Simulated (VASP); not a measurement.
A run of VASP 6.6.1:

File INCAR:

```
SYSTEM = WC
ALGO = Normal
DIPOL = 0.5 0.5 0.500
EDIFF = 1E-7
ENCUT = 520
GGA = PE
IDIPOL = 3
ISIF = 2
ISMEAR = 0
ISYM = 0
IVDW = 12
LASPH = .TRUE.
LCHARG = .FALSE.
LDIPOL = .TRUE.
LREAL = Auto
LUSENCCL = .FALSE.
LWAVE = .FALSE.
NBANDS = 166
NELM = 80
PREC = Accurate
SIGMA = 0.1
```

Contents of KPOINTS:

```
k-points
0
G
  6 4 1
  0 0 0
```

The input POSCAR:

```
WC
1.0
    5.8038113749      0.0000000000      0.0000000000
   -2.9019056875      7.5735822842      0.0000000000
    0.0000000000      0.0000000000     22.9530597246
W C
16 16
Direct
    0.8601095922      0.7202191844      0.3703209987
    0.8601095922      0.2202191844      0.3703209987
    0.3601095922      0.7202191844      0.3703209987
    0.3601095922      0.2202191844      0.3703209987
    0.7202191845      0.4404383689      0.4522235258
    0.7202191845      0.9404383689      0.4522235258
    0.2202191844      0.4404383689      0.4522235258
    0.2202191844      0.9404383689      0.4522235258
    0.5802799386      0.1607115644      0.5349550460
    0.5802799386      0.6607115644      0.5349550460
    0.0802799386      0.1607115644      0.5349550460
    0.0802799386      0.6607115644      0.5349550460
    0.4378540849      0.8759821650      0.6157107637
    0.4378540849      0.3759821650      0.6157107637
    0.9378540849      0.8759821650      0.6157107637
    0.9378540849      0.3759821650      0.6157107637
    0.0034611909      0.0069223818      0.3839714199
    0.0034611909      0.5069223818      0.3839714199
    0.5034611909      0.0069223818      0.3839714199
    0.5034611909      0.5069223818      0.3839714199
    0.8635707832      0.7271415663      0.4658739470
    0.8635707832      0.2271415663      0.4658739470
    0.3635707831      0.7271415663      0.4658739470
    0.3635707831      0.2271415663      0.4658739470
    0.7225640911      0.4453860121      0.5475083177
    0.7225640911      0.9453860121      0.5475083177
    0.2225640911      0.4453860121      0.5475083177
    0.2225640911      0.9453860121      0.5475083177
    0.5901990417      0.1806167231      0.6281860672
    0.5901990417      0.6806167231      0.6281860672
    0.0901990417      0.1806167231      0.6281860672
    0.0901990417      0.6806167231      0.6281860672
```

Potentials or basis: VASP PAW PBE potentials, release 64 (W_sv, C).

Run with:

```bash
$ cat potpaw_PBE.64/W_sv/POTCAR potpaw_PBE.64/C/POTCAR > POTCAR
$ mpirun -np 1 vasp_std > vasp.out
```

Hardware: 1 × NVIDIA H100 80GB with 1 thread of Intel Xeon 8481C, with other jobs on the host.

Q: Estimate the wall time of this run.

A: It took 4.9 min on 1 × NVIDIA H100 80GB with 1 thread of Intel Xeon 8481C (shared host), peak memory 2.5 GiB. Counts: scf iterations 41, k points 14.
